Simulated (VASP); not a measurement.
# AlCu5 (P4/mmm) in VASP: single point with PBE

Aim: the single point of AlCu5 with PBE.

All numbers are computed with VASP 6.6.1; they aren't measurements. Logs are shortened: lines on timing, memory, paths and dates and some standing lists are left out, and cuts for length are marked.

## 1. The cell of the first run

It takes space group P4/mmm (No. 123, tetragonal). Conventional cell: a = 3.012 Å, b = 3.012 Å, c = 8.205 Å, α = 90.00°, β = 90.00°, γ = 90.00°. Al (site symmetry 4/mmm) has 10 Cu at 2.55 to 2.76 Å and 4 Al at 3.01 Å within 3.4 Å. Cu (site symmetry 4mm) has 13 Cu at 2.52 to 3.01 Å and 1 Al at 2.76 Å within 3.3 Å. Cu (site symmetry 4mm) has 10 Cu at 2.53 to 3.01 Å and 4 Al at 2.55 Å within 3.3 Å. Within 3.3 Å of Cu (site symmetry 4/mmm) lie 14 Cu at 2.52 to 3.01 Å.

## 2. Single point, PBE

INCAR reads:

```
PREC     = Accurate       # precision mode
ENCUT    = 520            # plane-wave cutoff, eV
EDIFF    = 1E-6           # SCF threshold, eV
ISMEAR   = 0              # smearing method
SIGMA    = 0.1            # smearing width, eV
LREAL    = False          # projectors in reciprocal space
LASPH    = True           # aspherical terms in the spheres
NELM     = 60             # most SCF steps
ALGO     = Fast           # electronic algorithm
ISIF     = 2              # what is computed and relaxed
LWAVE    = False          # write WAVECAR
LCHARG   = True           # write CHGCAR
GGA      = PE             # functional
LELF     = True           # ELF
LVHAR    = True         
NBANDS   = 38             # bands
```

KPOINTS reads:

```
regular mesh
0
Gamma
  12 12 6
```

POSCAR reads:

```
AlCu5
1.0
    3.0117766000      0.0000000000      0.0000000000
    0.0000000000      3.0117766000      0.0000000000
    0.0000000000      0.0000000000      8.2045450000
Al Cu
1 5
Direct
    0.0000000000      0.0000000000      0.5000000000
    0.0000000000      0.0000000000      0.8368130000
    0.5000000000      0.5000000000      0.6713940000
    0.5000000000      0.5000000000      0.3286060000
    0.0000000000      0.0000000000      0.1631870000
    0.5000000000      0.5000000000      0.0000000000
```

Potentials or basis: VASP PAW PBE potentials, release 64 (Al, Cu).

The run is started by

```sh
cat potpaw_PBE.64/Al/POTCAR potpaw_PBE.64/Cu/POTCAR > POTCAR
mpirun -np 1 vasp_std > vasp.out
```

OUTCAR:

```text
PREC = Accurate
   ENCUT = 520
   EDIFF = 1E-6
   ISMEAR = 0
   LREAL = False
   LASPH = True
   NELM = 60
   ISIF = 2
   GGA = PE

 ion  position               nearest neighbor table
   1  0.000  0.000  0.500-   3 2.55   4 2.55   3 2.55   4 2.55   3 2.55   4 2.55   3 2.55   4 2.55
                             2 2.76   5 2.76
   2  0.000  0.000  0.837-   6 2.52   6 2.52   6 2.52   6 2.52   3 2.53   3 2.53   3 2.53   3 2.53
                             5 2.68   1 2.76
   3  0.500  0.500  0.671-   2 2.53   2 2.53   2 2.53   2 2.53   1 2.55   1 2.55   1 2.55   1 2.55
                             6 2.70
   4  0.500  0.500  0.329-   5 2.53   5 2.53   5 2.53   5 2.53   1 2.55   1 2.55   1 2.55   1 2.55
                             6 2.70
   5  0.000  0.000  0.163-   6 2.52   6 2.52   6 2.52   6 2.52   4 2.53   4 2.53   4 2.53   4 2.53
                             2 2.68   1 2.76
   6  0.500  0.500  0.000-   2 2.52   5 2.52   2 2.52   5 2.52   2 2.52   5 2.52   2 2.52   5 2.52
                             4 2.70   3 2.70

  LATTYP: Found a simple tetragonal cell.
 ALAT       =     3.0117766000
 C/A-ratio  =     2.7241545737

  Lattice vectors:

 A1 = (   3.0117766000,   0.0000000000,   0.0000000000)
 A2 = (   0.0000000000,   3.0117766000,   0.0000000000)
 A3 = (   0.0000000000,   0.0000000000,   8.2045450000)

Analysis of symmetry for initial positions (statically):
=====================================================================
 Subroutine PRICEL returns:
 Original cell was already a primitive cell.

 Routine SETGRP: Setting up the symmetry group for a
 simple tetragonal supercell.

 Subroutine GETGRP returns: Found 16 space group operations
 (whereof 16 operations were pure point group operations)
 out of a pool of 16 trial point group operations.

The static configuration has the point symmetry D_4h.

Analysis of symmetry for dynamics (positions and initial velocities):
=====================================================================
 Subroutine PRICEL returns:
 Original cell was already a primitive cell.

 Routine SETGRP: Setting up the symmetry group for a
 simple tetragonal supercell.

 Subroutine GETGRP returns: Found 16 space group operations
 (whereof 16 operations were pure point group operations)
 out of a pool of 16 trial point group operations.

The dynamic configuration has the point symmetry D_4h.

 Subroutine INISYM returns: Found 16 space group operations
 (whereof 16 operations are pure point group operations),
 and found     1 'primitive' translations

----------------------------------------------------------------------------------------

                                     Primitive cell

  volume of cell :      74.4218

  direct lattice vectors                    reciprocal lattice vectors
     3.011776600  0.000000000  0.000000000     0.332029939  0.000000000  0.000000000
     0.000000000  3.011776600  0.000000000     0.000000000  0.332029939  0.000000000
     0.000000000  0.000000000  8.204545000     0.000000000  0.000000000  0.121883663

  length of vectors
     3.011776600  3.011776600  8.204545000     0.332029939  0.332029939  0.121883663

  position of ions in fractional coordinates (direct lattice)
     0.000000000  0.000000000  0.500000000
     0.000000000  0.000000000  0.836813000
     0.500000000  0.500000000  0.671394000
     0.500000000  0.500000000  0.328606000
     0.000000000  0.000000000  0.163187000
     0.500000000  0.500000000  0.000000000

  ion indices of the primitive-cell ions
   primitive index   ion index
                 1           1
                 2           2
                 3           3
                 4           4
                 5           5
                 6           6

----------------------------------------------------------------------------------------

 KPOINTS: regular mesh

Automatic generation of k-mesh.
 Grid dimensions read from file:
 generate k-points for:   12   12    6

 Generating k-lattice:

  Cartesian coordinates                     Fractional coordinates (reciprocal lattice)
     0.027669162  0.000000000  0.000000000     0.083333333  0.000000000  0.000000000
     0.000000000  0.027669162  0.000000000     0.000000000  0.083333333  0.000000000
     0.000000000  0.000000000  0.020313944     0.000000000  0.000000000  0.166666667

  Length of vectors
     0.027669162  0.027669162  0.020313944

  Shift w.r.t. Gamma in fractional coordinates (k-lattice)
     0.000000000  0.000000000  0.000000000

 Subroutine IBZKPT returns following result:
 ===========================================

 Found    112 irreducible k-points:

 Following reciprocal coordinates:
            Coordinates               Weight
  0.000000  0.000000  0.000000      1.000000
  0.083333  0.000000  0.000000      4.000000
  0.166667  0.000000  0.000000      4.000000
  0.250000  0.000000  0.000000      4.000000
  0.333333  0.000000  0.000000      4.000000
  0.416667  0.000000  0.000000      4.000000
[... 16 lines left out ...]
  0.333333  0.333333  0.000000      4.000000
  0.416667  0.333333  0.000000      8.000000
 [... further k-points ...]
   k-points           NKPTS =    112   k-points in BZ     NKDIM =    112   number of bands    NBANDS=     38
   number of dos      NEDOS =    301   number of ions     NIONS =      6
   total plane-waves  NPLWV =  36864
   dimension x,y,z NGX =    24 NGY =   24 NGZ =   64
   dimension x,y,z NGXF=    48 NGYF=   48 NGZF=  128
   ions per type =               1   5
   NGX,Y,Z   is equivalent  to a cutoff of  13.25, 13.25, 12.97 a.u.
   NGXF,Y,Z  is equivalent  to a cutoff of  26.50, 26.50, 25.94 a.u.
 SYSTEM =  unknown system
   PREC   = accura    normal or accurate (medium, high low for compatibility)
   ISTART =      0    job   : 0-new  1-cont  2-samecut
   ICHARG =      2    charge: 1-file 2-atom 10-const
   ISPIN  =      1    spin polarized calculation?
   LNONCOLLINEAR =      F non collinear calculations
   LSORBIT =      F    spin-orbit coupling
   LASPH  =      T    aspherical Exc in radial PAW
   ENCUT  =  520.0 eV  38.22 Ry    6.18 a.u.   5.60  5.60 15.26*2*pi/ulx,y,z
   NELM   =     60;   NELMIN=  2; NELMDL= -5     # of ELM steps
   EDIFF  = 0.1E-05   stopping-criterion for ELM
   LREAL  =      F    real-space projection
   EDIFFG = 0.1E-04   stopping-criterion for IOM
   NSW    =      0    number of steps for IOM
   IBRION =     -1    ionic relax: 0-MD 1-quasi-New 2-CG
   NFREE  =      0    steps in history (QN), initial steepest desc. (CG)
   ISIF   =      2    stress and relaxation
   ISYM   =      2    0-nonsym 1-usesym 2-fastsym
   POTIM  = 0.5000    time-step for ionic-motion
   TEBEG  =    0.0;   TEEND  =   0.0 temperature during run
   PSTRESS=    0.0 pullay stress
   NELECT =      58.0000    total number of electrons
   NUPDOWN=      -1.0000    fix difference up-down
   EMIN   =  10.00;   EMAX   =-10.00  energy-range for DOS
   EFERMI =   0.00;   METHOD = LEGACY
   ISMEAR =     0;   SIGMA  =   0.10  broadening in eV -4-tet -1-fermi 0-gaus
   EFERMI_NEDOS =   21; number of points for ismear=-14 and -15
   IALGO  =     68    algorithm
   IMIX   =      4    mixing-type and parameters
     AMIX     =   0.40;   BMIX     =  1.00
     AMIX_MAG =   1.60;   BMIX_MAG =  1.00
  volume/ion in A,a.u.               =      12.40        83.70
  Fermi-wavevector in a.u.,A,eV,Ry     =   1.506552  2.846971 30.881133  2.269699
  Thomas-Fermi vector in A             =   2.617255
   LORBIT       =      0    0 simple, 1 ext, 2 COOP (PROOUT), +10 PAW based schemes
   GGA     = PE    functional components
   LHFCALC =     F    Hartree Fock is set to
   AEXX    =    0.0000 exact exchange contribution
   IVDW    =     0    specifies the selected vdW correction
   LEPSILON=     F    determine dielectric tensor
   LRPA    =     F    only Hartree local field effects (RPA)
 non-spin polarized calculation
 RMM-DIIS sequential band-by-band and
 Gauss-broadening in eV      SIGMA  =   0.10
  energy-cutoff  :      520.00
  volume of cell :       74.42
 maximum number of plane-waves:      2032
 NGX is ok and might be reduce to    24

 number of electron      57.9999989 magnetization

 Free energy of the ion-electron system (eV)
  ---------------------------------------------------
  ext. energy  EPLUGINS =         0.00000000
  ---------------------------------------------------
  free energy    TOTEN  =       -22.83454550 eV

  energy without entropy =      -22.82407353  energy(sigma->0) =      -22.82930951

 E-fermi :   7.8950     XC(G=0): -12.2616

 val. band max:        7.8906609706   @ k =   0.5000   0.4167   0.3333
 cond. band min:       7.9008328176   @ k =   0.3333   0.1667   0.5000
 fundamental gap:      0.0101718470
 Fermi energy:         7.8950190457

 k-point     1 :       0.0000    0.0000    0.0000
  band No.  band energies     occupation
      1      -2.3961      2.00000
      2       0.2693      2.00000
      3       0.3836      2.00000
      4       3.3364      2.00000
      5       3.4080      2.00000
      6       3.4274      2.00000
[... 30 lines left out ...]
     37      16.8092      0.00000
     38      17.3619      0.00000

 k-point     2 :       0.0833    0.0000    0.0000
  band No.  band energies     occupation
      1      -2.2808      2.00000
      2       0.3719      2.00000
      3       0.4947      2.00000
      4       3.3628      2.00000
      5       3.4374      2.00000
      6       3.4530      2.00000
[... 30 lines left out ...]
     37      16.9405      0.00000
     38      17.4679      0.00000

 k-point     3 :       0.1667    0.0000    0.0000
  band No.  band energies     occupation
      1      -1.9376      2.00000
      2       0.6713      2.00000
      3       0.8208      2.00000
      4       3.4127      2.00000
      5       3.4789      2.00000
      6       3.5330      2.00000
[... 30 lines left out ...]
     37      17.3432      0.00000
[... 781 lines left out ...]
 k-point    23 :       0.3333    0.3333    0.0000
  band No.  band energies     occupation
      1       0.9202      2.00000
      2       2.8499      2.00000
      3       3.0932      2.00000
      4       3.2312      2.00000
      5       3.5696      2.00000
      6       3.7797      2.00000
[... 30 lines left out ...]
     37      13.4133      0.00000
     38      16.5836      0.00000

 k-point    24 :       0.4167    0.3333    0.0000
  band No.  band energies     occupation
      1       1.6113      2.00000
      2       2.9198      2.00000
      3       3.1632      2.00000
      4       3.2554      2.00000
      5       3.4953      2.00000
      6       3.8264      2.00000
[... 30 lines left out ...]
     37      13.7840      0.00000
     38      15.1374      0.00000

 [... further k-points ...]

------------------------ aborting loop because EDIFF is reached ----------------------------------------

  FORCE on cell =-STRESS in cart. coord.  units (eV):
  Direction    XX          YY          ZZ          XY          YZ          ZX
  --------------------------------------------------------------------------------------
  -------------------------------------------------------------------------------------
  Total        0.2650454      0.2650454      0.3322257      0.0000000      0.0000000      0.0000000
  in kB        5.7059872      5.7059872      7.1522691      0.0000000      0.0000000      0.0000000
  external PRESSURE =       6.1880812 kB  Pullay stress =       0.0000000 kB

 VOLUME and BASIS-vectors are now :
 -----------------------------------------------------------------------------
  energy-cutoff  :      520.00
  volume of cell :       74.42
      direct lattice vectors                 reciprocal lattice vectors
     3.011776600  0.000000000  0.000000000     0.332029939  0.000000000  0.000000000
     0.000000000  3.011776600  0.000000000     0.000000000  0.332029939  0.000000000
     0.000000000  0.000000000  8.204545000     0.000000000  0.000000000  0.121883663

 POSITION                                       TOTAL-FORCE (eV/Angst)
 -----------------------------------------------------------------------------------
      0.00000      0.00000      4.10227         0.000000      0.000000      0.000000
      0.00000      0.00000      6.86567         0.000000      0.000000     -0.003551
      1.50589      1.50589      5.50848        -0.000000      0.000000      0.002621
      1.50589      1.50589      2.69606         0.000000     -0.000000     -0.002621
      0.00000      0.00000      1.33888         0.000000      0.000000      0.003551
      1.50589      1.50589      0.00000         0.000000      0.000000      0.000000
 -----------------------------------------------------------------------------------
    total drift:                                0.000000     -0.000000     -0.000000

  FREE ENERGIE OF THE ION-ELECTRON SYSTEM (eV)
  ---------------------------------------------------
  free  energy   TOTEN  =       -22.8345454984 eV

  energy  without entropy=      -22.8240735285  energy(sigma->0) =      -22.82930951
```

It took 8.7 min on 1 thread of Intel Xeon 8259CL, shared host; peak memory 0.36 GiB.

Results:

```yaml
Free_energy: -22.8345 eV
Pressure: 0.6 GPa
Largest_force: 0.004 eV/Å
Band_gap_on_the_k_mesh: zero (bands 29 and 30 overlap by 2.82 eV)
```

Forces on the atoms (eV/Å):
```
Al   0.000  0.000  0.000
Cu   0.000  0.000 -0.004
Cu   0.000  0.000  0.003
Cu   0.000  0.000 -0.003
Cu   0.000  0.000  0.004
Cu   0.000  0.000  0.000
```

Stress tensor (GPa, compression positive):
```
0.57 0.00 0.00
0.00 0.57 0.00
0.00 0.00 0.72
```

Levels at points of the mesh, in eV from the Fermi level:
```
           k point  band 27  band 28  band 29  band 30  band 31  band 32
(0.00, 0.00, 0.00)    -1.95    -1.64     0.86     1.03     5.18     5.18
(0.50, 0.00, 0.00)    -1.57    -1.44    -1.43    -1.31    -1.26     4.13
(0.50, 0.50, 0.00)    -1.97     0.13     1.19     1.77     1.77     2.25
(0.00, 0.00, 0.50)    -1.68    -1.64    -1.36     5.10     5.51     5.51
(0.50, 0.00, 0.50)    -1.60    -1.60    -1.59    -1.07    -0.85     2.63
(0.50, 0.50, 0.50)    -0.39    -0.37    -0.37     0.14     1.20     3.09
```
